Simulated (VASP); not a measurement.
Write the native input for VASP 6.6.1 that does the following.

* Task: single point
* Functional: PBE
* Potentials or basis: VASP PAW PBE potentials, release 64 (Nb_sv)
* Cutoff: 500 eV
* k mesh: 13 × 13 × 15
* Occupations: gaussian, width 0.1 eV
* Spin: no spin polarisation
* Dipole correction: no
* Further INCAR settings: ALGO = Normal; EDIFF = 1e-06; NBANDS = 12; ISYM = 0

The structure of Nb lies in POSCAR:

```
Nb
1.0
    2.8675105720      0.0000000000      0.0000000000
   -0.9558368573      2.7035148941      0.0000000000
    0.9558368573      1.3517574470      2.3413125778
Nb
1
Direct
    0.0000000000      0.0000000000      0.0000000000
```

These files were run (other wordings do the same):

INCAR

```
SYSTEM = Nb
PREC = Accurate
ENCUT = 500
EDIFF = 1E-6
ISMEAR = 0
SIGMA = 0.1
LREAL = .False.
LASPH = .True.
NELM = 120
ALGO = Normal
ISIF = 2
LWAVE = .False.
LCHARG = .False.
GGA = PE
ISYM = 0
NBANDS = 12
GGA_COMPAT = .False.
```

KPOINTS

```
regular mesh
0
Gamma
  13 13 15
  0 0 0
```

Potentials or basis: VASP PAW PBE potentials, release 64 (Nb_sv).

Command:

```bash
$ cat potpaw_PBE.64/Nb_sv/POTCAR > POTCAR
$ mpirun -np 1 vasp_std > vasp.out
```

It gave:

```json
{"Pressure": "-0.7 GPa", "Band gap on the k mesh": "zero (an odd number of electrons rules out a gap without spin polarisation)"}
```

Wall time 4.6 min on 1 thread of Intel Xeon 8259CL, on a shared host, peak memory 0.36 GiB.
